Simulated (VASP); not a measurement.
# AuI3 (Pm-3m) in VASP: a series of runs

Aim: see how the results for AuI3 move with the level of theory and the settings. Levels: PBE, PBEsol. Tasks: single point.

Everything below comes from runs of VASP 6.6.1. Logs are shortened: lines on timing, memory, paths and dates and some standing lists are left out, and cuts for length are marked.

**1. The cell of the first run**

It takes space group Pm-3m (No. 221, cubic). The conventional cell has a = 5.587 Å, b = 5.587 Å, c = 5.587 Å, α = 90.00°, β = 90.00°, γ = 90.00°. Within 3.7 Å of Au (site symmetry m-3m) lie 6 I at 2.79 Å. Within 3.7 Å of I (site symmetry 4/mmm) lie 2 Au at 2.79 Å.

**2. Single point, PBE (43.59 Å³/atom)**

The input, INCAR:

```
ALGO = Normal ; EDIFF = 1E-6
ENCUT = 520 ; GGA = PE
ISIF = 2 ; ISMEAR = 0
LASPH = T ; LCHARG = T
LELF = T ; LREAL = F
LVHAR = T ; LWAVE = F
NBANDS = 24 ; NELM = 60
PREC = Accurate ; SIGMA = 0.05
```

The input, KPOINTS:

```
k-points
0
Gamma
  6 6 6
```

The input, POSCAR:

```
AuI3
1.0
    5.5866230370      0.0000000000      0.0000000000
    0.0000000000      5.5866230370      0.0000000000
    0.0000000000      0.0000000000      5.5866230370
Au I
1 3
Direct
    0.0000000000      0.0000000000      0.0000000000
    0.5000000000      0.0000000000      0.0000000000
    0.0000000000      0.0000000000      0.5000000000
    0.0000000000      0.5000000000      0.0000000000
```

Potentials or basis: VASP PAW PBE potentials, release 64 (Au, I).

Started as:

```bash
> cat potpaw_PBE.64/Au/POTCAR potpaw_PBE.64/I/POTCAR > POTCAR
> mpirun -np 1 vasp_std > vasp.out
```

OUTCAR:

```text
EDIFF = 1E-6
   ENCUT = 520
   GGA = PE
   ISIF = 2
   ISMEAR = 0
   LASPH = T
   LREAL = F
   NELM = 60
   PREC = Accurate

 ion  position               nearest neighbor table
   1  0.000  0.000  0.000-   2 2.79   3 2.79   4 2.79   3 2.79   4 2.79   2 2.79
   2  0.500  0.000  0.000-   1 2.79   1 2.79
   3  0.000  0.000  0.500-   1 2.79   1 2.79
   4  0.000  0.500  0.000-   1 2.79   1 2.79

  LATTYP: Found a simple cubic cell.
 ALAT       =     5.5866230370

  Lattice vectors:

 A1 = (   5.5866230370,   0.0000000000,   0.0000000000)
 A2 = (   0.0000000000,   5.5866230370,   0.0000000000)
 A3 = (   0.0000000000,   0.0000000000,   5.5866230370)

Analysis of symmetry for initial positions (statically):
=====================================================================
 Subroutine PRICEL returns:
 Original cell was already a primitive cell.

 Routine SETGRP: Setting up the symmetry group for a
 simple cubic supercell.

 Subroutine GETGRP returns: Found 48 space group operations
 (whereof 48 operations were pure point group operations)
 out of a pool of 48 trial point group operations.

The static configuration has the point symmetry O_h .

Analysis of symmetry for dynamics (positions and initial velocities):
=====================================================================
 Subroutine PRICEL returns:
 Original cell was already a primitive cell.

 Routine SETGRP: Setting up the symmetry group for a
 simple cubic supercell.

 Subroutine GETGRP returns: Found 48 space group operations
 (whereof 48 operations were pure point group operations)
 out of a pool of 48 trial point group operations.

The dynamic configuration has the point symmetry O_h .

 Subroutine INISYM returns: Found 48 space group operations
 (whereof 48 operations are pure point group operations),
 and found     1 'primitive' translations

----------------------------------------------------------------------------------------

                                     Primitive cell

  volume of cell :     174.3605

  direct lattice vectors                    reciprocal lattice vectors
     5.586623037  0.000000000  0.000000000     0.178999011  0.000000000  0.000000000
     0.000000000  5.586623037  0.000000000     0.000000000  0.178999011  0.000000000
     0.000000000  0.000000000  5.586623037     0.000000000  0.000000000  0.178999011

  length of vectors
     5.586623037  5.586623037  5.586623037     0.178999011  0.178999011  0.178999011

  position of ions in fractional coordinates (direct lattice)
     0.000000000  0.000000000  0.000000000
     0.500000000  0.000000000  0.000000000
     0.000000000  0.000000000  0.500000000
     0.000000000  0.500000000  0.000000000

  ion indices of the primitive-cell ions
   primitive index   ion index
                 1           1
                 2           2
                 3           3
                 4           4

----------------------------------------------------------------------------------------

 KPOINTS: k-points

Automatic generation of k-mesh.
 Grid dimensions read from file:
 generate k-points for:    6    6    6

 Generating k-lattice:

  Cartesian coordinates                     Fractional coordinates (reciprocal lattice)
     0.029833169  0.000000000  0.000000000     0.166666667  0.000000000  0.000000000
     0.000000000  0.029833169  0.000000000     0.000000000  0.166666667  0.000000000
     0.000000000  0.000000000  0.029833169     0.000000000  0.000000000  0.166666667

  Length of vectors
     0.029833169  0.029833169  0.029833169

  Shift w.r.t. Gamma in fractional coordinates (k-lattice)
     0.000000000  0.000000000  0.000000000

 Subroutine IBZKPT returns following result:
 ===========================================

 Found     20 irreducible k-points:

 Following reciprocal coordinates:
            Coordinates               Weight
  0.000000  0.000000  0.000000      1.000000
  0.166667  0.000000  0.000000      6.000000
  0.333333  0.000000  0.000000      6.000000
  0.500000  0.000000  0.000000      3.000000
  0.166667  0.166667  0.000000     12.000000
  0.333333  0.166667  0.000000     24.000000
[... 12 lines left out ...]
  0.500000  0.500000  0.333333      6.000000
  0.500000  0.500000  0.500000      1.000000
   k-points           NKPTS =     20   k-points in BZ     NKDIM =     20   number of bands    NBANDS=     24
   number of dos      NEDOS =    301   number of ions     NIONS =      4
   total plane-waves  NPLWV =  74088
   dimension x,y,z NGX =    42 NGY =   42 NGZ =   42
   dimension x,y,z NGXF=    84 NGYF=   84 NGZF=   84
   ions per type =               1   3
   NGX,Y,Z   is equivalent  to a cutoff of  12.50, 12.50, 12.50 a.u.
   NGXF,Y,Z  is equivalent  to a cutoff of  25.00, 25.00, 25.00 a.u.
 SYSTEM =  unknown system
   PREC   = accura    normal or accurate (medium, high low for compatibility)
   ISTART =      0    job   : 0-new  1-cont  2-samecut
   ICHARG =      2    charge: 1-file 2-atom 10-const
   ISPIN  =      1    spin polarized calculation?
   LNONCOLLINEAR =      F non collinear calculations
   LSORBIT =      F    spin-orbit coupling
   LASPH  =      T    aspherical Exc in radial PAW
   ENCUT  =  520.0 eV  38.22 Ry    6.18 a.u.  10.39 10.39 10.39*2*pi/ulx,y,z
   NELM   =     60;   NELMIN=  2; NELMDL= -5     # of ELM steps
   EDIFF  = 0.1E-05   stopping-criterion for ELM
   LREAL  =      F    real-space projection
   EDIFFG = 0.1E-04   stopping-criterion for IOM
   NSW    =      0    number of steps for IOM
   IBRION =     -1    ionic relax: 0-MD 1-quasi-New 2-CG
   NFREE  =      0    steps in history (QN), initial steepest desc. (CG)
   ISIF   =      2    stress and relaxation
   ISYM   =      2    0-nonsym 1-usesym 2-fastsym
   POTIM  = 0.5000    time-step for ionic-motion
   TEBEG  =    0.0;   TEEND  =   0.0 temperature during run
   PSTRESS=    0.0 pullay stress
   NELECT =      32.0000    total number of electrons
   NUPDOWN=      -1.0000    fix difference up-down
   EMIN   =  10.00;   EMAX   =-10.00  energy-range for DOS
   EFERMI =   0.00;   METHOD = LEGACY
   ISMEAR =     0;   SIGMA  =   0.05  broadening in eV -4-tet -1-fermi 0-gaus
   EFERMI_NEDOS =   21; number of points for ismear=-14 and -15
   IALGO  =     38    algorithm
   IMIX   =      4    mixing-type and parameters
     AMIX     =   0.40;   BMIX     =  1.00
     AMIX_MAG =   1.60;   BMIX_MAG =  1.00
  volume/ion in A,a.u.               =      43.59       294.16
  Fermi-wavevector in a.u.,A,eV,Ry     =   0.930341  1.758089 11.776308  0.865534
  Thomas-Fermi vector in A             =   2.056719
   LORBIT       =      0    0 simple, 1 ext, 2 COOP (PROOUT), +10 PAW based schemes
   GGA     = PE    functional components
   LHFCALC =     F    Hartree Fock is set to
   AEXX    =    0.0000 exact exchange contribution
   IVDW    =     0    specifies the selected vdW correction
   LEPSILON=     F    determine dielectric tensor
   LRPA    =     F    only Hartree local field effects (RPA)
 non-spin polarized calculation
 Gauss-broadening in eV      SIGMA  =   0.05
  energy-cutoff  :      520.00
  volume of cell :      174.36
 maximum number of plane-waves:      4710
 NGX is ok and might be reduce to    42

 number of electron      32.0000006 magnetization

 Free energy of the ion-electron system (eV)
  ---------------------------------------------------
  ext. energy  EPLUGINS =         0.00000000
  ---------------------------------------------------
  free energy    TOTEN  =        -7.24836864 eV

  energy without entropy =       -7.23789886  energy(sigma->0) =       -7.24313375

 E-fermi :   1.4335     XC(G=0):  -7.5061

 val. band max:        1.4275214422   @ k =   0.5000   0.5000   0.3333
 cond. band min:       1.4380382956   @ k =   0.5000   0.3333   0.0000
 fundamental gap:      0.0105168534
 Fermi energy:         1.4335128439

 k-point     1 :       0.0000    0.0000    0.0000
  band No.  band energies     occupation
      1     -11.1637      2.00000
      2     -10.1870      2.00000
      3     -10.1870      2.00000
      4      -2.3512      2.00000
      5      -2.3512      2.00000
      6      -2.3512      2.00000
[... 16 lines left out ...]
     23       8.8676      0.00000
     24       8.8676      0.00000

 k-point     2 :       0.1667    0.0000    0.0000
  band No.  band energies     occupation
      1     -11.1038      2.00000
      2     -10.2113      2.00000
      3     -10.1852      2.00000
      4      -3.0088      2.00000
      5      -2.4353      2.00000
      6      -2.4353      2.00000
[... 16 lines left out ...]
     23       9.0116      0.00000
     24       9.0116      0.00000

 k-point     3 :       0.3333    0.0000    0.0000
  band No.  band energies     occupation
      1     -10.9643      2.00000
      2     -10.2774      2.00000
      3     -10.1817      2.00000
      4      -3.8286      2.00000
      5      -2.5496      2.00000
      6      -2.5496      2.00000
[... 16 lines left out ...]
     23       9.4154      0.00000
     24       9.4995      0.00000

 k-point     4 :       0.5000    0.0000    0.0000
  band No.  band energies     occupation
      1     -10.8777      2.00000
      2     -10.3262      2.00000
      3     -10.1800      2.00000
      4      -4.1335      2.00000
      5      -2.5948      2.00000
      6      -2.5948      2.00000
[... 16 lines left out ...]
     23       9.8030      0.00000
     24       9.8030      0.00000

 k-point     5 :       0.1667    0.1667    0.0000
  band No.  band energies     occupation
      1     -11.0435      2.00000
      2     -10.2192      2.00000
      3     -10.1975      2.00000
      4      -3.0252      2.00000
      5      -2.9612      2.00000
      6      -2.4760      2.00000
[... 343 lines left out ...]
 k-point    18 :       0.5000    0.3333    0.3333
  band No.  band energies     occupation
      1     -10.4646      2.00000
      2     -10.3049      2.00000
      3     -10.2693      2.00000
      4      -4.5144      2.00000
      5      -3.7932      2.00000
      6      -3.6800      2.00000
[... 16 lines left out ...]
     23       9.6837      0.00000
     24       9.9073      0.00000

 k-point    19 :       0.5000    0.5000    0.3333
  band No.  band energies     occupation
      1     -10.3665      2.00000
      2     -10.3014      2.00000
      3     -10.3014      2.00000
      4      -4.7185      2.00000
      5      -3.9193      2.00000
      6      -3.7233      2.00000
[... 16 lines left out ...]
     23      10.0207      0.00000
     24      10.0207      0.00000

 k-point    20 :       0.5000    0.5000    0.5000
  band No.  band energies     occupation
      1     -10.2978      2.00000
      2     -10.2978      2.00000
      3     -10.2978      2.00000
      4      -4.9108      2.00000
      5      -3.9187      2.00000
      6      -3.9187      2.00000
[... 16 lines left out ...]
     23      10.3347      0.00000
     24      10.3347      0.00000

------------------------ aborting loop because EDIFF is reached ----------------------------------------

  FORCE on cell =-STRESS in cart. coord.  units (eV):
  Direction    XX          YY          ZZ          XY          YZ          ZX
  --------------------------------------------------------------------------------------
  -------------------------------------------------------------------------------------
  Total        1.8209876      1.8209876      1.8209876      0.0000000      0.0000000      0.0000000
  in kB       16.7328329     16.7328329     16.7328329      0.0000000      0.0000000      0.0000000
  external PRESSURE =      16.7328329 kB  Pullay stress =       0.0000000 kB

 VOLUME and BASIS-vectors are now :
 -----------------------------------------------------------------------------
  energy-cutoff  :      520.00
  volume of cell :      174.36
      direct lattice vectors                 reciprocal lattice vectors
     5.586623037  0.000000000  0.000000000     0.178999011  0.000000000  0.000000000
     0.000000000  5.586623037  0.000000000     0.000000000  0.178999011  0.000000000
     0.000000000  0.000000000  5.586623037     0.000000000  0.000000000  0.178999011

 POSITION                                       TOTAL-FORCE (eV/Angst)
 -----------------------------------------------------------------------------------
      0.00000      0.00000      0.00000         0.000000      0.000000      0.000000
      2.79331      0.00000      0.00000         0.000000      0.000000      0.000000
      0.00000      0.00000      2.79331         0.000000      0.000000      0.000000
      0.00000      2.79331      0.00000         0.000000      0.000000      0.000000
 -----------------------------------------------------------------------------------
    total drift:                               -0.000000     -0.000000     -0.000000

  FREE ENERGIE OF THE ION-ELECTRON SYSTEM (eV)
  ---------------------------------------------------
  free  energy   TOTEN  =        -7.2483686428 eV

  energy  without entropy=       -7.2378988598  energy(sigma->0) =       -7.24313375
```

Wall time 38 s (1 thread of Intel Xeon 6975P-C (Granite Rapids), shared host); peak memory 0.28 GiB.

Results:

| Quantity | Value |
| --- | --- |
| Free energy | -7.2484 eV |
| Pressure | 1.7 GPa |
| Band gap on the k mesh | zero (bands 16 and 17 overlap by 2.44 eV) |

Levels at points of the mesh, in eV from the Fermi level:
| k point | band 13 | band 14 | band 15 | band 16 | band 17 | band 18 | band 19 | band 20 |
| --- | --- | --- | --- | --- | --- | --- | --- | --- |
| (0.00, 0.00, 0.00) | -0.77 | -0.77 | -0.43 | -0.43 | -0.43 | -0.26 | 4.95 | 6.79 |
| (0.50, 0.00, 0.00) | -0.98 | -0.68 | -0.68 | -0.56 | -0.56 | 3.99 | 6.15 | 6.29 |
| (0.50, 0.50, 0.00) | -1.32 | -0.66 | -0.66 | 0.21 | 1.87 | 5.51 | 5.92 | 5.92 |
| (0.50, 0.50, 0.50) | 0.22 | 0.22 | 0.22 | 1.89 | 1.89 | 5.13 | 5.13 | 5.13 |

Caveat: spin-orbit coupling is left out, which moves the levels of the heavy elements.

**3. Single point, PBE (44.28 Å³/atom)**

This run uses another cell than the first one, of 44.28 Å³/atom.

The input, INCAR:

```
SYSTEM = AuI3
PREC     = Accurate       ! precision mode
ENCUT    = 520            ! plane-wave cutoff, eV
EDIFF    = 1E-6           ! SCF threshold, eV
ISMEAR   = 0              ! smearing method
SIGMA    = 0.05           ! smearing width, eV
LREAL    = .False.        ! projectors in reciprocal space
LASPH    = .True.         ! aspherical terms in the spheres
NELM     = 100            ! most SCF steps
ALGO     = Normal         ! electronic algorithm
ISIF     = 2              ! what is computed and relaxed
LWAVE    = .False.        ! write WAVECAR
LCHARG   = .False.        ! write CHGCAR
GGA      = PE             ! functional
NBANDS   = 24             ! bands
```

The input, KPOINTS:

```
Automatic mesh
0
Gamma
  6 6 6
  0 0 0
```

The input, POSCAR:

```
AuI3
1.0
    5.6160268577      0.0000000000      0.0000000000
    0.0000000000      5.6160268577      0.0000000000
    0.0000000000      0.0000000000      5.6160268577
Au I
1 3
Direct
    0.0000000000      0.0000000000      0.0000000000
    0.5000000000      0.0000000000      0.0000000000
    0.0000000000      0.0000000000      0.5000000000
    0.0000000000      0.5000000000      0.0000000000
```

Potentials or basis: VASP PAW PBE potentials, release 64 (Au, I).

Started as:

```bash
> cat potpaw_PBE.64/Au/POTCAR potpaw_PBE.64/I/POTCAR > POTCAR
> mpirun -np 1 vasp_std > vasp.out
```

It took 40 s on 1 thread of Intel Xeon 6975P-C (Granite Rapids), shared host; peak memory 0.29 GiB.

It converged, with:

```
Free energy            : -7.2725 eV
Pressure               : 1.1 GPa
Band gap on the k mesh : zero (bands 16 and 17 overlap by 2.37 eV)
```

Levels at points of the mesh, in eV from the Fermi level:
```csv
k point,band 12,band 13,band 14,band 15,band 16,band 17,band 18,band 19,band 20,band 21
"(0.00, 0.00, 0.00)",-0.75,-0.75,-0.75,-0.41,-0.41,-0.41,-0.26,4.96,6.81,6.81
"(0.50, 0.00, 0.00)",-1.61,-0.95,-0.66,-0.66,-0.54,-0.54,3.91,6.17,6.30,7.82
"(0.50, 0.50, 0.00)",-1.28,-1.28,-0.64,-0.64,0.21,1.81,5.42,5.92,5.92,6.97
"(0.50, 0.50, 0.50)",-1.39,0.21,0.21,0.21,1.83,1.83,5.13,5.13,5.13,5.19
```

Caveat: spin-orbit coupling is left out, which moves the levels of the heavy elements.

(Continued in part 2 of 2.)

The gap in the log of VASP goes by the Fermi energy; the results here count the filled bands.